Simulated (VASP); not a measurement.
Here is a VASP 6.6.1 calculation.

INCAR

```
PREC     = Accurate       # precision mode
ENCUT    = 600            # plane-wave cutoff, eV
EDIFF    = 1E-6           # SCF threshold, eV
ISMEAR   = 0              # smearing method
SIGMA    = 0.15           # smearing width, eV
LREAL    = F              # projectors in reciprocal space
LASPH    = T              # aspherical terms in the spheres
NELM     = 200            # most SCF steps
ALGO     = Normal         # electronic algorithm
ISIF     = 2              # what is computed and relaxed
LWAVE    = F              # write WAVECAR
LCHARG   = T              # write CHGCAR
ISPIN    = 2              # spin polarisation
MAGMOM   = 0.5 0          # initial moments
LORBIT   = 11             # projections on sites
NUPDOWN  = 0.5            # fixed moment
LMAXMIX  = 4              # l up to which the mixer works
GGA      = CA             # functional
LELF     = T              # ELF
LVHAR    = T            
NBANDS   = 20             # bands
GGA_COMPAT= F
```

File KPOINTS:

```
Automatic mesh
0
Gamma
  18 18 18
```

Contents of POSCAR:

```
ZrN
1.0
    0.0000000000      2.2923501359      2.2923501359
    2.2923501359      0.0000000000      2.2923501359
    2.2923501359      2.2923501359      0.0000000000
Zr N
1 1
Direct
    0.0000000000      0.0000000000      0.0000000000
    0.5000000000      0.5000000000      0.5000000000
```

Potentials or basis: VASP PAW LDA potentials, release 64 (Zr_sv, N).

The run is started by

```bash
$ cat potpaw_LDA.64/Zr_sv/POTCAR potpaw_LDA.64/N/POTCAR > POTCAR
$ mpirun -np 1 vasp_std > vasp.out
```

Q: Estimate the pressure.

A: -8.1 GPa.

Caveat: the cell stands under tension; the total moment is fixed, so each spin has its own Fermi level and the state may be an excited one.

Time and hardware: the LDA single point behind this (2 atoms in its input) took 4.1 min on one MPI rank of virtual AMD Turin. The host was shared, so the time is rough.
